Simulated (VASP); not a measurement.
Write the native input for VASP 6.6.1 that does the following.

* Task: single point
* Functional: r2SCAN
* Potentials or basis: VASP PAW PBE potentials, release 64 (Ru_pv)
* Cutoff: 550 eV
* k mesh: 6 × 6 × 4
* Occupations: gaussian, width 0.1 eV
* Spin: no spin polarisation
* Dipole correction: no
* Further INCAR settings: ALGO = Normal; EDIFF = 1e-06; NBANDS = 21

The system is Ru.

```
Ru
1.0
     2.70580    0.00000    0.00000
    -1.35290    2.34329    0.00000
     0.00000    0.00000    4.28190
Ru
2
Direct
  0.33333 0.66667 0.25000
  0.66667 0.33333 0.75000
```

The input as run:

POSCAR

```
Ru
1.0
    2.7057993342      0.0000000000      0.0000000000
   -1.3528996671      2.3432909610      0.0000000000
    0.0000000000      0.0000000000      4.2819000000
Ru
2
Direct
    0.3333333333      0.6666666667      0.2500000000
    0.6666666667      0.3333333333      0.7500000000
```

INCAR.step1

```
PREC = Accurate ; ENCUT = 550
ISMEAR = 0 ; SIGMA = 0.1
LREAL = F ; LASPH = T
NELM = 120 ; NBANDS = 21
GGA = PE ; ALGO = Normal
EDIFF = 1E-5 ; LWAVE = T
LCHARG = F ; GGA_COMPAT = F
```

INCAR.step2

```
PREC = Accurate ; ENCUT = 550
EDIFF = 1E-6 ; ISMEAR = 0
SIGMA = 0.1 ; LREAL = F
LASPH = T ; NELM = 120
ALGO = Normal ; ISIF = 2
LWAVE = F ; LCHARG = T
METAGGA = R2SCAN ; LMIXTAU = T
LELF = T ; LVHAR = T
NBANDS = 21 ; ISTART = 1
GGA_COMPAT = F
```

KPOINTS

```
Automatic mesh
0
Gamma
  6 6 4
```

Potentials or basis: VASP PAW PBE potentials, release 64 (Ru_pv).

The run is started by

```sh
$ cat potpaw_PBE.64/Ru_pv/POTCAR > POTCAR
$ cp INCAR.step1 INCAR
$ mpirun -np 1 vasp_std > vasp.out
$ cp INCAR.step2 INCAR
$ mpirun -np 1 vasp_std > vasp.out
```

Results of the run:

```json
{
  "Pressure": "0.3 GPa",
  "Band gap on the k mesh": "zero (bands 14 and 15 overlap by 2.95 eV)"
}
```

Caveat: the k points lie up to 0.45 Å⁻¹ apart, too coarse for converged energies and pressures of a metal; the PAW data sets were made with another functional, which shifts forces and pressure a little.

Run time: 30 s on 1 thread of Intel Xeon 8481C, with other jobs on the host, peak memory 0.16 GiB.
